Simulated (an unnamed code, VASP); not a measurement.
One calculation of SnSe4, two programs

```
Sn Se
1.0
     4.23007    0.00000    0.00000
    -2.11504    3.66335    0.00000
     0.00000    0.00000    8.84244
Sn Se
1 4
Direct
  0.00000 0.00000 0.00000
  0.00000 0.00000 0.50000
  0.00000 0.00000 0.24859
  0.00000 0.00000 0.75141
  0.33333 0.66667 0.00000
```

Alike in both runs: task single point; functional PBE; k mesh 6 × 6 × 2; occupations gaussian, width 0.1 eV; no spin polarisation.

|  | VASP | unnamed code |
| --- | --- | --- |
| version | VASP 6.6.1 | unnamed code |
| potentials or method | VASP PAW PBE potentials, release 64 (Sn_d, Se) | scalar-relativistic, plane waves, PAW |
| plane-wave cutoff (eV) | 520 | 420 |
| valence electrons in the cell | 38 | 78 |

```csv
,VASP,unnamed code,unnamed code less VASP
gap on the k mesh at the Fermi level (eV),none,none,-
rms of the force components (eV/Å),1.848,1.869,+0.0209
```

Atom by atom the forces differ by 0.021 eV/Å (rms over components). A gap of «none» marks a metal or a gap that the smearing closes. VASP's potentials hold 38 valence electrons a cell and the unnamed code's 78, so a difference there can come from the potentials and not from the codes.

Time and hardware:

- unnamed code: 12 s of wall time on 1 thread of an Intel Xeon at 2.5 GHz (Skylake/Cascade Lake), started by `dft run input.yaml --threads 1 --pin off --max-ram 2560MiB --backend cpu --events-out ev --progress --plain --runs-dir out`.

Each run was timed once on a host shared with other jobs, which can slow it. A run may also have computed things that aren't shown. The unnamed code was a development build. These times show the scale of the cost.
